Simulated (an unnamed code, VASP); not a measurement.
One calculation of C, two programs

```
C
1.0
    -1.95376    1.28301    3.26298
     1.95376   -1.28301    3.26298
     1.95376    1.28301   -3.26298
C
2
Direct
  0.24952 0.00000 0.24952
  0.75048 0.00000 0.75048
```

Alike in both runs: task relaxation of cell and atoms; functional PBE; k mesh 16 × 16 × 16; occupations gaussian, width 0.1 eV; no spin polarisation.

|  | VASP | unnamed code |
| --- | --- | --- |
| version | VASP 6.6.1 | unnamed code |
| potentials or method | VASP PAW PBE potentials, release 64 (C) | scalar-relativistic, plane waves, PAW |
| plane-wave cutoff (eV) | 600 | 420 |
| valence electrons in the cell | 8 | 8 |

The unnamed code gave:

- gap on the k mesh at the Fermi level, each at its own relaxed structure (eV): none
- relaxed volume (Å³/atom): 16.36
- relaxed length of the cell vector where the two differ most in proportion (Å): 4.014

**Question.** Estimate VASP's values.

**Answer.** gap on the k mesh at the Fermi level, each at its own relaxed structure (eV): none; relaxed volume (Å³/atom): 16.35; relaxed length of the cell vector where the two differ most in proportion (Å): 4.013.

A gap of «none» marks a metal or a gap that the smearing closes.

Time and hardware:

- unnamed code: 10 s of wall time on 2 threads of an Arm Neoverse V2, started by `dft run input.yaml --threads 2 --pin off --max-ram 5120MiB --backend cpu --events-out ev --progress --plain --runs-dir out`.

Each run was timed once on a shared host, so it is rough. The unnamed code's time covers its whole relaxation, of 2 steps. The unnamed code was a development build. These times show the scale of the cost.
